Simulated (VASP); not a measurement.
Runs of VASP 6.6.1 on HfTeS. The structure is that of space group P3m1 (No. 156), or close to it. The cells are those of the table. 

```tsv
task	cell	gap on the mesh (eV)	pressure (GPa)	largest force (eV/Å)
single point	a = 3.173, b = 3.173, c = 5.619 Å, angles 90.0, 90.0, 120.0°, 3 atoms	none	40.8	(c)
single point	a = 3.486, b = 3.486, c = 5.810 Å, angles 90.0, 90.0, 120.0°, 3 atoms	none	(a)	0.04
single point	a = 3.357, b = 3.357, c = 5.699 Å, angles 90.0, 90.0, 120.0°, 3 atoms	none	20.4	0.05
relaxation of cell and atoms	relaxed to 40 GPa from a = 3.815, b = 3.815, c = 6.606 Å, angles 90.0, 90.0, 120.0°, 3 atoms	none	40.0	0.01
single point	a = 3.250, b = 3.250, c = 5.658 Å, angles 90.0, 90.0, 120.0°, 3 atoms	none	30.6	0.07
single point	a = 3.683, b = 3.683, c = 6.216 Å, angles 90.0, 90.0, 120.0°, 3 atoms	none	(b)	0.04
```

Alike in all rows: level LDA; potentials or basis VASP PAW LDA potentials, release 64 (Hf_pv, Te, S); no spin polarisation; k mesh 6 × 6 × 4; cutoff (eV) 500; smearing fermi-dirac 0.05 eV.

Estimate the missing entries.

(a) 10.2; (b) 0.0; (c) 0.09.

Caveats: some runs use coarse meshes; spin-orbit coupling is left out, which moves the levels of the heavy elements; the cell is relaxed towards a set pressure, so the enthalpy falls and the energy may rise (some runs).

A k mesh can miss the band edges, and the runs leave out spin-orbit coupling on Hf, Te.

A gap of «none» marks levels without a gap at the run's occupations.

Wall times with 3 atoms in the input: LDA single point (5 runs), 23 to 38 s each; LDA cell relaxation, 8.5 min. They ran on one MPI rank of AMD EPYC 7R13. Launch command: `mpirun -np 1 vasp_std > vasp.out`. The times give a sense of scale, and aren't a controlled comparison. The hosts were shared with other jobs, which can slow a run.
